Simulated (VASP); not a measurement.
Ge: single point with LDA

System: Ge, a sheet with vacuum.

```
Ge
1.0
     4.03000    0.00000    0.00000
    -2.01500    3.49008    0.00000
     0.00000    0.00000   14.68000
Ge
2
Direct
  0.33333 0.66667 0.47684
  0.66667 0.33333 0.52316
```

```json
{
  "Program": "VASP 6.6.1",
  "Task": "single point",
  "Functional": "LDA",
  "Potentials or basis": "VASP PAW LDA potentials, release 64 (Ge_d)",
  "Cutoff": "410 eV",
  "k mesh": "12 × 12 × 1",
  "Occupations": "gaussian, width 0.03 eV",
  "Spin": "no spin polarisation"
}
```

```json
{
 "Largest force": "0.253 eV/Å",
 "Band gap on the k mesh": "zero (filled and empty bands touch)"
}
```

Forces on the atoms (eV/Å):
```
Ge   0.000  0.000  0.253
Ge   0.000  0.000 -0.253
```

Levels at points of the mesh, in eV from the Fermi level:
| k point | band 12 | band 13 | band 14 | band 15 | band 16 | band 17 |
| --- | --- | --- | --- | --- | --- | --- |
| (0.00, 0.00, 0.00) | -3.55 | -0.46 | -0.46 | 0.41 | 2.32 | 3.87 |
| (0.50, 0.00, 0.00) | -7.45 | -2.00 | -1.17 | 0.68 | 1.57 | 5.46 |

Run time: 89 s on 1 thread of Intel Xeon 8259CL, with other jobs on the host, peak memory 0.22 GiB.
